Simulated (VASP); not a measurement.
# Ge2Sb2Te5 (P-3m1) in VASP: notebook

Ge2Sb2Te5 is run at these levels: PBE; tasks: single point.

Everything below comes from runs of VASP 6.6.1. Logs are shortened: lines on timing, memory, paths and dates and some standing lists are left out, and cuts for length are marked.

### Step 1. The cell of the first run

It takes space group P-3m1 (No. 164, trigonal). The conventional cell has a = 4.189 Å, b = 4.189 Å, c = 16.739 Å, α = 90.00°, β = 90.00°, γ = 120.00°. Ge (site symmetry 3m) has 6 Te at 2.75 to 3.17 Å within 3.6 Å. Sb (site symmetry 3m) has 6 Te at 2.91 to 3.06 Å within 3.8 Å. Within 4.0 Å of Te (site symmetry -3m) lie 6 Sb at 3.06 Å. Within 3.8 Å of Te (site symmetry 3m) lie 3 Sb at 2.91 Å and 3 Ge at 3.17 Å. Te (site symmetry 3m) has 3 Ge at 2.75 Å within 3.6 Å.

### Step 2. Single point, PBE (28.27 Å³/atom)

File INCAR:

```
ALGO = Normal ; EDIFF = 1E-6
ENCUT = 520 ; GGA = PE
ISIF = 2 ; ISMEAR = 0
LASPH = True ; LCHARG = False
LREAL = False ; LWAVE = False
NBANDS = 44 ; NELM = 100
PREC = Accurate ; SIGMA = 0.03
```

File KPOINTS:

```
k-points
0
Gamma
  12 12 2
```

File POSCAR:

```
Ge2Sb2Te5
1.0
    4.1894849804      0.0000000000      0.0000000000
   -2.0947424902      3.6282004218      0.0000000000
    0.0000000000      0.0000000000     16.7390872391
Ge Sb Te
2 2 5
Direct
    0.0000000000      0.0000000000      0.3313200918
    0.0000000000      0.0000000000      0.6686799082
    0.3333333333      0.6666666667      0.1120971408
    0.6666666667      0.3333333333      0.8879028592
    0.0000000000      0.0000000000      0.0000000000
    0.3333333333      0.6666666667      0.7914345914
    0.6666666667      0.3333333333      0.2085654086
    0.3333333333      0.6666666667      0.4096023866
    0.6666666667      0.3333333333      0.5903976134
```

Potentials or basis: VASP PAW PBE potentials, release 64 (Ge_d, Sb, Te).

Run with:

```
> cat potpaw_PBE.64/Ge_d/POTCAR potpaw_PBE.64/Sb/POTCAR potpaw_PBE.64/Te/POTCAR > POTCAR
> mpirun -np 1 vasp_std > vasp.out
```

OUTCAR:

```text
EDIFF = 1E-6
   ENCUT = 520
   GGA = PE
   ISIF = 2
   ISMEAR = 0
   LASPH = True
   LREAL = False
   NELM = 100
   PREC = Accurate

 ion  position               nearest neighbor table
   1  0.000  0.000  0.331-   8 2.75   8 2.75   8 2.75   7 3.17   7 3.17   7 3.17
   2  0.000  0.000  0.669-   9 2.75   9 2.75   9 2.75   6 3.17   6 3.17   6 3.17
   3  0.333  0.667  0.112-   7 2.91   7 2.91   7 2.91   5 3.06   5 3.06   5 3.06
   4  0.667  0.333  0.888-   6 2.91   6 2.91   6 2.91   5 3.06   5 3.06   5 3.06
   5  0.000  0.000  0.000-   3 3.06   4 3.06   4 3.06   3 3.06   4 3.06   3 3.06
   6  0.333  0.667  0.791-   4 2.91   4 2.91   4 2.91   2 3.17   2 3.17   2 3.17
   7  0.667  0.333  0.209-   3 2.91   3 2.91   3 2.91   1 3.17   1 3.17   1 3.17
   8  0.333  0.667  0.410-   1 2.75   1 2.75   1 2.75
   9  0.667  0.333  0.590-   2 2.75   2 2.75   2 2.75

  LATTYP: Found a hexagonal cell.
 ALAT       =     4.1894849804
 C/A-ratio  =     3.9955000000

  Lattice vectors:

 A1 = (   4.1894849804,   0.0000000000,   0.0000000000)
 A2 = (  -2.0947424902,   3.6282004218,   0.0000000000)
 A3 = (   0.0000000000,   0.0000000000,  16.7390872391)

Analysis of symmetry for initial positions (statically):
=====================================================================
 Subroutine PRICEL returns:
 Original cell was already a primitive cell.

 Routine SETGRP: Setting up the symmetry group for a
 hexagonal supercell.

 Subroutine GETGRP returns: Found 12 space group operations
 (whereof 12 operations were pure point group operations)
 out of a pool of 24 trial point group operations.

The static configuration has the point symmetry D_3d.

Analysis of symmetry for dynamics (positions and initial velocities):
=====================================================================
 Subroutine PRICEL returns:
 Original cell was already a primitive cell.

 Routine SETGRP: Setting up the symmetry group for a
 hexagonal supercell.

 Subroutine GETGRP returns: Found 12 space group operations
 (whereof 12 operations were pure point group operations)
 out of a pool of 24 trial point group operations.

The dynamic configuration has the point symmetry D_3d.

 Subroutine INISYM returns: Found 12 space group operations
 (whereof 12 operations are pure point group operations),
 and found     1 'primitive' translations

----------------------------------------------------------------------------------------

                                     Primitive cell

  volume of cell :     254.4390

  direct lattice vectors                    reciprocal lattice vectors
     4.189484980  0.000000000  0.000000000     0.238692824  0.137809366  0.000000000
    -2.094742490  3.628200422  0.000000000     0.000000000  0.275618732  0.000000000
     0.000000000  0.000000000 16.739087239     0.000000000  0.000000000  0.059740414

  length of vectors
     4.189484980  4.189484980 16.739087239     0.275618732  0.275618732  0.059740414

  position of ions in fractional coordinates (direct lattice)
     0.000000000  0.000000000  0.331320092
     0.000000000  0.000000000  0.668679908
     0.333333333  0.666666667  0.112097141
     0.666666667  0.333333333  0.887902859
     0.000000000  0.000000000  0.000000000
     0.333333333  0.666666667  0.791434591
     0.666666667  0.333333333  0.208565409
     0.333333333  0.666666667  0.409602387
     0.666666667  0.333333333  0.590397613

  ion indices of the primitive-cell ions
   primitive index   ion index
                 1           1
                 2           2
                 3           3
                 4           4
                 5           5
                 6           6
                 7           7
                 8           8
                 9           9

----------------------------------------------------------------------------------------

 KPOINTS: k-points

Automatic generation of k-mesh.
 Grid dimensions read from file:
 generate k-points for:   12   12    2

 Generating k-lattice:

  Cartesian coordinates                     Fractional coordinates (reciprocal lattice)
     0.019891069  0.011484114  0.000000000     0.083333333  0.000000000  0.000000000
     0.000000000  0.022968228  0.000000000     0.000000000  0.083333333  0.000000000
     0.000000000  0.000000000  0.029870207     0.000000000  0.000000000  0.500000000

  Length of vectors
     0.022968228  0.022968228  0.029870207

  Shift w.r.t. Gamma in fractional coordinates (k-lattice)
     0.000000000  0.000000000  0.000000000

 Subroutine IBZKPT returns following result:
 ===========================================

 Found     38 irreducible k-points:

 Following reciprocal coordinates:
            Coordinates               Weight
  0.000000  0.000000  0.000000      1.000000
  0.083333  0.000000  0.000000      6.000000
  0.166667  0.000000  0.000000      6.000000
  0.250000  0.000000  0.000000      6.000000
  0.333333  0.000000  0.000000      6.000000
[... 36 lines left out ...]
   EMIN   =  10.00;   EMAX   =-10.00  energy-range for DOS
   EFERMI =   0.00;   METHOD = LEGACY
   ISMEAR =     0;   SIGMA  =   0.03  broadening in eV -4-tet -1-fermi 0-gaus
   EFERMI_NEDOS =   21; number of points for ismear=-14 and -15
   IALGO  =     38    algorithm
   IMIX   =      4    mixing-type and parameters
     AMIX     =   0.40;   BMIX     =  1.00
     AMIX_MAG =   1.60;   BMIX_MAG =  1.00
  volume/ion in A,a.u.               =      28.27       190.78
  Fermi-wavevector in a.u.,A,eV,Ry     =   1.054508  1.992731 15.129505  1.111987
  Thomas-Fermi vector in A             =   2.189671
   LORBIT       =      0    0 simple, 1 ext, 2 COOP (PROOUT), +10 PAW based schemes
   GGA     = PE    functional components
   LHFCALC =     F    Hartree Fock is set to
   AEXX    =    0.0000 exact exchange contribution
   IVDW    =     0    specifies the selected vdW correction
   LEPSILON=     F    determine dielectric tensor
   LRPA    =     F    only Hartree local field effects (RPA)
 non-spin polarized calculation
 Gauss-broadening in eV      SIGMA  =   0.03
  energy-cutoff  :      520.00
  volume of cell :      254.44
 maximum number of plane-waves:      6878
 NGX is ok and might be reduce to    32

 number of electron      68.0000015 magnetization

 Free energy of the ion-electron system (eV)
  ---------------------------------------------------
  ext. energy  EPLUGINS =         0.00000000
  ---------------------------------------------------
  free energy    TOTEN  =       -33.23638866 eV

  energy without entropy =      -33.23581395  energy(sigma->0) =      -33.23610131

 E-fermi :   7.1639     XC(G=0):  -9.6985

 val. band max:        7.1550002817   @ k =   0.0000   0.0000   0.5000
 cond. band min:       7.1698278425   @ k =   0.0833   0.0833   0.0000
 fundamental gap:      0.0148275608
 Fermi energy:         7.1639434046

 k-point     1 :       0.0000    0.0000    0.0000
  band No.  band energies     occupation
      1     -17.6968      2.00000
      2     -17.6968      2.00000
      3     -17.6968      2.00000
      4     -17.6968      2.00000
      5     -17.6807      2.00000
      6     -17.6807      2.00000
[... 36 lines left out ...]
     43       9.0674      0.00000
     44       9.3987      0.00000

 k-point     2 :       0.0833    0.0000    0.0000
  band No.  band energies     occupation
      1     -17.6970      2.00000
      2     -17.6970      2.00000
      3     -17.6966      2.00000
      4     -17.6966      2.00000
      5     -17.6808      2.00000
      6     -17.6808      2.00000
[... 36 lines left out ...]
     43       9.3941      0.00000
     44       9.6193      0.00000

 k-point     3 :       0.1667    0.0000    0.0000
  band No.  band energies     occupation
      1     -17.6975      2.00000
      2     -17.6975      2.00000
      3     -17.6960      2.00000
      4     -17.6960      2.00000
      5     -17.6811      2.00000
      6     -17.6811      2.00000
[... 976 lines left out ...]
     43      10.2876      0.00000
     44      10.3275      0.00000

 k-point    24 :       0.3333    0.0000    0.5000
  band No.  band energies     occupation
      1     -17.6992      2.00000
      2     -17.6992      2.00000
      3     -17.6945      2.00000
      4     -17.6945      2.00000
      5     -17.6819      2.00000
      6     -17.6819      2.00000
[... 36 lines left out ...]
     43      10.5250      0.00000
     44      10.7000      0.00000

 [... further k-points ...]

------------------------ aborting loop because EDIFF is reached ----------------------------------------

  FORCE on cell =-STRESS in cart. coord.  units (eV):
  Direction    XX          YY          ZZ          XY          YZ          ZX
  --------------------------------------------------------------------------------------
  -------------------------------------------------------------------------------------
  Total        9.5713013      9.5713013     11.9187522     -0.0000000      0.0000000      0.0000000
  in kB       60.2695416     60.2695416     75.0512089     -0.0000000      0.0000000      0.0000000
  external PRESSURE =      65.1967640 kB  Pullay stress =       0.0000000 kB

 VOLUME and BASIS-vectors are now :
 -----------------------------------------------------------------------------
  energy-cutoff  :      520.00
  volume of cell :      254.44
      direct lattice vectors                 reciprocal lattice vectors
     4.189484980  0.000000000  0.000000000     0.238692824  0.137809366  0.000000000
    -2.094742490  3.628200422  0.000000000     0.000000000  0.275618732  0.000000000
     0.000000000  0.000000000 16.739087239     0.000000000  0.000000000  0.059740414

 POSITION                                       TOTAL-FORCE (eV/Angst)
 -----------------------------------------------------------------------------------
      0.00000      0.00000      5.54600        -0.000000      0.000000     -0.531441
      0.00000      0.00000     11.19309         0.000000      0.000000      0.531441
     -0.00000      2.41880      1.87640        -0.000000      0.000000     -0.313985
      2.09474      1.20940     14.86268         0.000000     -0.000000      0.313985
      0.00000      0.00000      0.00000         0.000000      0.000000      0.000000
     -0.00000      2.41880     13.24789        -0.000000      0.000000     -0.885186
      2.09474      1.20940      3.49119         0.000000      0.000000      0.885186
     -0.00000      2.41880      6.85637        -0.000000      0.000000      0.839397
      2.09474      1.20940      9.88272         0.000000      0.000000     -0.839397
 -----------------------------------------------------------------------------------
    total drift:                               -0.000000     -0.000000      0.000000

  FREE ENERGIE OF THE ION-ELECTRON SYSTEM (eV)
  ---------------------------------------------------
  free  energy   TOTEN  =       -33.2363886596 eV

  energy  without entropy=      -33.2358139525  energy(sigma->0) =      -33.23610131
```

Wall time 13 min (1 thread of AMD EPYC 7R13 (Zen 3), shared host); peak memory 0.55 GiB.

Results:

| Quantity | Value |
| --- | --- |
| Free energy | -33.2364 eV |
| Pressure | 6.5 GPa |
| Largest force | 0.885 eV/Å |
| Band gap on the k mesh | zero (bands 34 and 35 overlap by 0.07 eV) |

Forces on the atoms (eV/Å):
```
Ge   0.000  0.000 -0.531
Ge   0.000  0.000  0.531
Sb   0.000  0.000 -0.314
Sb   0.000  0.000  0.314
Te   0.000  0.000  0.000
Te   0.000  0.000 -0.885
Te   0.000  0.000  0.885
Te   0.000  0.000  0.839
Te   0.000  0.000 -0.839
```

Caveat: the cell stands under pressure; spin-orbit coupling is left out, which moves the levels of the heavy elements; this functional lacks dispersion, which binds layers or chains, so the pressure and a relaxed spacing across them are unreliable.

### Step 3. Single point, PBE (28.27 Å³/atom)

File INCAR:

```
SYSTEM = Ge2Sb2Te5
  PREC = Accurate
  ENCUT = 520
  EDIFF = 1E-6
  ISMEAR = 0
  SIGMA = 0.03
  LREAL = .FALSE.
  LASPH = .TRUE.
  NELM = 80
  ALGO = Normal
  ISIF = 2
  LWAVE = .FALSE.
  LCHARG = .FALSE.
  GGA = PE
  NBANDS = 44
```

File KPOINTS:

```
regular mesh
0
G
  12 12 2
  0 0 0
```

Changes to POSCAR since step 2:

```diff
@@ -2,5 +2,5 @@
 1.0
-    4.1894849804      0.0000000000      0.0000000000
-   -2.0947424902      3.6282004218      0.0000000000
-    0.0000000000      0.0000000000     16.7390872391
+    4.0234612735      0.0000000000      0.0000000000
+   -2.0117306367      3.4844196740      0.0000000000
+    0.0000000000      0.0000000000     18.1490291126
 Ge Sb Te
```

Potentials or basis: VASP PAW PBE potentials, release 64 (Ge_d, Sb, Te).

Run with:

```
> cat potpaw_PBE.64/Ge_d/POTCAR potpaw_PBE.64/Sb/POTCAR potpaw_PBE.64/Te/POTCAR > POTCAR
> mpirun -np 1 vasp_std > vasp.out
```

It took 10 min on 1 thread of AMD EPYC 7R13 (Zen 3), shared host; peak memory 0.55 GiB.

It converged, with:

- Free energy: -33.1911 eV
- Pressure: 6.6 GPa
- Largest force: 0.752 eV/Å
- Band gap on the k mesh: zero (bands 34 and 35 overlap by 0.35 eV)

Forces on the atoms (eV/Å):
```
Ge   0.000  0.000 -0.532
Ge   0.000  0.000  0.532
Sb   0.000  0.000 -0.384
Sb   0.000  0.000  0.384
Te   0.000  0.000  0.000
Te   0.000  0.000 -0.752
Te   0.000  0.000  0.752
Te   0.000  0.000  0.626
Te   0.000  0.000 -0.626
```

Stress tensor (GPa, compression positive):
```
7.36 0.00 0.00
0.00 7.36 0.00
0.00 0.00 5.15
```

Levels at points of the mesh, in eV from the Fermi level:
```csv
k point,band 31,band 32,band 33,band 34,band 35,band 36,band 37,band 38
"(0.00, 0.00, 0.00)",-1.37,-0.94,-0.81,0.29,0.34,0.34,0.36,1.22
"(0.50, 0.00, 0.00)",-2.48,-1.91,-1.56,-1.34,-0.06,0.37,0.68,1.34
"(0.00, 0.00, 0.50)",-1.38,-1.38,-0.49,0.19,0.35,0.35,0.41,1.17
"(0.50, 0.00, 0.50)",-2.35,-2.34,-1.87,-0.84,0.04,0.41,0.61,1.40
```

Caveat: the cell stands under pressure; spin-orbit coupling is left out, which moves the levels of the heavy elements; this functional lacks dispersion, which binds layers or chains, so the pressure and a relaxed spacing across them are unreliable.

### Step 4. Single point, PBE (28.27 Å³/atom)

File INCAR:

```
SYSTEM = Ge2Sb2Te5
  PREC = Accurate
  ENCUT = 520
  EDIFF = 1E-7
  ISMEAR = 0
  SIGMA = 0.03
  LREAL = .False.
  LASPH = .True.
  NELM = 100
  ALGO = Normal
  ISIF = 2
  LWAVE = .False.
  LCHARG = .False.
  GGA = PE
  NBANDS = 44
```

File KPOINTS:

```
Automatic mesh
0
Gamma
  12 12 2
  0 0 0
```

Changes to POSCAR since step 3:

```diff
@@ -2,5 +2,5 @@
 1.0
-    4.0234612735      0.0000000000      0.0000000000
-   -2.0117306367      3.4844196740      0.0000000000
-    0.0000000000      0.0000000000     18.1490291126
+    4.2750728312      0.0000000000      0.0000000000
+   -2.1375364156      3.7023216749      0.0000000000
+    0.0000000000      0.0000000000     16.0755563673
 Ge Sb Te
```

Run with:

```
> cat potpaw_PBE.64/Ge_d/POTCAR potpaw_PBE.64/Sb/POTCAR potpaw_PBE.64/Te/POTCAR > POTCAR
> mpirun -np 1 vasp_std > vasp.out
```

Wall time 18 min (1 thread of AMD EPYC 7R13 (Zen 3), shared host); peak memory 0.55 GiB.

The run converged. Its results:

* Free energy: -33.0876 eV
* Pressure: 6.2 GPa
* Largest force: 0.901 eV/Å
* Band gap on the k mesh: zero (bands 34 and 35 overlap by 0.17 eV)

Forces on the atoms (eV/Å):
```
Ge   0.000  0.000 -0.468
Ge   0.000  0.000  0.468
Sb   0.000  0.000 -0.270
Sb   0.000  0.000  0.270
Te   0.000  0.000  0.000
Te   0.000  0.000 -0.870
Te   0.000  0.000  0.870
Te   0.000  0.000  0.901
Te   0.000  0.000 -0.901
```

Stress tensor (GPa, compression positive):
```
5.22 0.00 0.00
0.00 5.22 0.00
0.00 0.00 8.27
```

Levels at points of the mesh, in eV from the Fermi level:
```tsv
k point	band 31	band 32	band 33	band 34	band 35	band 36	band 37	band 38
(0.00, 0.00, 0.00)	-1.66	-1.32	-1.18	-0.40	-0.09	-0.09	0.47	0.93
(0.50, 0.00, 0.00)	-1.81	-1.72	-1.03	-0.47	0.73	1.05	1.41	1.80
(0.00, 0.00, 0.50)	-1.56	-1.33	-1.19	-0.41	-0.04	-0.04	0.48	0.94
(0.50, 0.00, 0.50)	-1.98	-1.66	-1.35	-0.28	0.27	0.86	1.80	1.97
```

Caveat: the cell stands under pressure; spin-orbit coupling is left out, which moves the levels of the heavy elements; this functional lacks dispersion, which binds layers or chains, so the pressure and a relaxed spacing across them are unreliable.

### Step 5. Single point, PBE (36.71 Å³/atom)

This run uses another cell than the first one, of 36.71 Å³/atom.

File INCAR:

```
PREC = Accurate ; ENCUT = 520
EDIFF = 1E-7 ; ISMEAR = 0
SIGMA = 0.03 ; LREAL = False
LASPH = True ; NELM = 100
ALGO = Normal ; ISIF = 2
LWAVE = False ; LCHARG = False
GGA = PE ; NBANDS = 44
```

File KPOINTS:

```
regular mesh
0
Gamma
  12 12 2
```

Changes to POSCAR since step 4:

```diff
@@ -2,5 +2,5 @@
 1.0
-    4.2750728312      0.0000000000      0.0000000000
-   -2.1375364156      3.7023216749      0.0000000000
-    0.0000000000      0.0000000000     16.0755563673
+    4.6639933499      0.0000000000      0.0000000000
+   -2.3319966749      4.0391367241      0.0000000000
+    0.0000000000      0.0000000000     17.5380141935
 Ge Sb Te
```

Run with:

```
> cat potpaw_PBE.64/Ge_d/POTCAR potpaw_PBE.64/Sb/POTCAR potpaw_PBE.64/Te/POTCAR > POTCAR
> mpirun -np 1 vasp_std > vasp.out
```

Wall time 6.2 min (1 thread of AMD EPYC 9R45 (Zen 5), shared host); peak memory 0.74 GiB.

Results (log left out):

```yaml
Free_energy: -32.7344 eV
Pressure: -5.0 GPa
Largest_force: 0.463 eV/Å
Band_gap_on_the_k_mesh: zero (bands 34 and 35 overlap by 0.02 eV)
```

Forces on the atoms (eV/Å):
```
Ge   0.000  0.000  0.367
Ge   0.000  0.000 -0.367
Sb   0.000  0.000  0.182
Sb   0.000  0.000 -0.182
Te   0.000  0.000  0.000
Te   0.000  0.000  0.463
Te   0.000  0.000 -0.463
Te   0.000  0.000 -0.359
Te   0.000  0.000  0.359
```

Stress tensor (GPa, compression positive):
```
-6.17  0.00  0.00
 0.00 -6.17  0.00
 0.00  0.00 -2.79
```

Levels at points of the mesh, in eV from the Fermi level:
| k point | band 31 | band 32 | band 33 | band 34 | band 35 | band 36 | band 37 | band 38 |
| --- | --- | --- | --- | --- | --- | --- | --- | --- |
| (0.00, 0.00, 0.00) | -1.25 | -1.14 | -1.14 | -0.46 | 0.10 | 0.10 | 0.33 | 0.65 |
| (0.50, 0.00, 0.00) | -1.33 | -1.24 | -0.77 | -0.68 | 0.51 | 0.88 | 1.20 | 1.43 |
| (0.00, 0.00, 0.50) | -1.19 | -1.16 | -1.16 | -0.48 | 0.12 | 0.12 | 0.33 | 0.66 |
| (0.50, 0.00, 0.50) | -1.52 | -1.22 | -1.10 | -0.37 | 0.19 | 0.80 | 1.53 | 1.63 |

Caveat: the cell stands under tension; spin-orbit coupling is left out, which moves the levels of the heavy elements; this functional lacks dispersion, which binds layers or chains, so the pressure and a relaxed spacing across them are unreliable.

### Step 6. Summary

```tsv
cell	gap on the mesh (eV)	pressure (GPa)	largest force (eV/Å)
a = 4.189, b = 4.189, c = 16.739 Å, angles 90.0, 90.0, 120.0°, 9 atoms	none	6.5	0.89
a = 4.023, b = 4.023, c = 18.149 Å, angles 90.0, 90.0, 120.0°, 9 atoms	none	6.6	0.75
a = 4.275, b = 4.275, c = 16.076 Å, angles 90.0, 90.0, 120.0°, 9 atoms	none	6.2	0.90
a = 4.664, b = 4.664, c = 17.538 Å, angles 90.0, 90.0, 120.0°, 9 atoms	none	-5.0	0.46
```

Alike in all rows: task single point; level PBE; potentials or basis VASP PAW PBE potentials, release 64 (Ge_d, Sb, Te); no spin polarisation; k mesh 12 × 12 × 2; cutoff (eV) 520; smearing gaussian 0.03 eV.

Caveats: spin-orbit coupling is left out, which moves the levels of the heavy elements; this functional lacks dispersion, which binds layers or chains, so the pressure and a relaxed spacing across them are unreliable; the cell stands under pressure (at least some runs); the cell stands under tension (at least some runs).

Total energies depend on the potentials used, so only differences within one code and one set of settings carry meaning.

The gap in the log of VASP goes by the Fermi energy; the results here count the filled bands.